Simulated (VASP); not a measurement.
**SiC: single point with PBE**

SiC:

```
Si C
1.0
     3.07569    0.00000    0.00000
    -1.53785    2.66363    0.00000
     0.00000    0.00000   10.07065
Si C
4 4
Direct
  0.66667 0.33333 0.93784
  0.33333 0.66667 0.43784
  0.00000 0.00000 0.68789
  0.00000 0.00000 0.18789
  0.66667 0.33333 0.74980
  0.33333 0.66667 0.24980
  0.00000 0.00000 0.50046
  0.00000 0.00000 0.00046
```

```yaml
Program: VASP 6.6.1
Task: single point
Functional: PBE
Potentials_or_basis: VASP PAW PBE potentials, release 64 (Si, C)
Cutoff: 600 eV
k_mesh: 12 × 12 × 2
Occupations: fermi-dirac, width 0.02 eV
Spin: no spin polarisation
```

The pressure is 3.7 GPa. The largest force is 0.004 eV/Å and the band gap on the k mesh is 2.23 eV (least direct gap 3.35 eV).

Forces on the atoms (eV/Å):
```
Si   0.000  0.000 -0.003
Si   0.000  0.000 -0.003
Si   0.000  0.000  0.000
Si   0.000  0.000  0.000
C    0.000  0.000  0.004
C    0.000  0.000  0.004
C    0.000  0.000 -0.002
C    0.000  0.000 -0.002
```

Stress tensor (GPa, compression positive):
```
3.76 0.00 0.00
0.00 3.76 0.00
0.00 0.00 3.65
```

Levels at points of the mesh, in eV from the valence-band top:
```csv
k point,band 12,band 13,band 14,band 15,band 16,band 17,band 18,band 19,band 20,band 21
"(0.00, 0.00, 0.00)",-0.58,-0.58,-0.05,0.00,0.00,5.12,5.70,6.32,6.34,6.99
"(0.50, 0.00, 0.00)",-2.39,-2.36,-2.22,-1.58,-1.12,2.23,2.36,4.23,4.76,5.31
"(0.00, 0.00, 0.50)",-1.04,-0.21,-0.21,-0.21,-0.21,5.32,5.32,6.79,6.79,7.08
"(0.50, 0.00, 0.50)",-3.02,-2.50,-2.50,-1.55,-1.55,2.64,2.64,4.22,4.22,6.13
```

Run time: 94 s on 1 thread of Intel(R) Xeon(R) Processor (Emerald Rapids) (shared host), peak memory 0.26 GiB.

Caveat: the cell stands under pressure. A k mesh can miss the band edges.
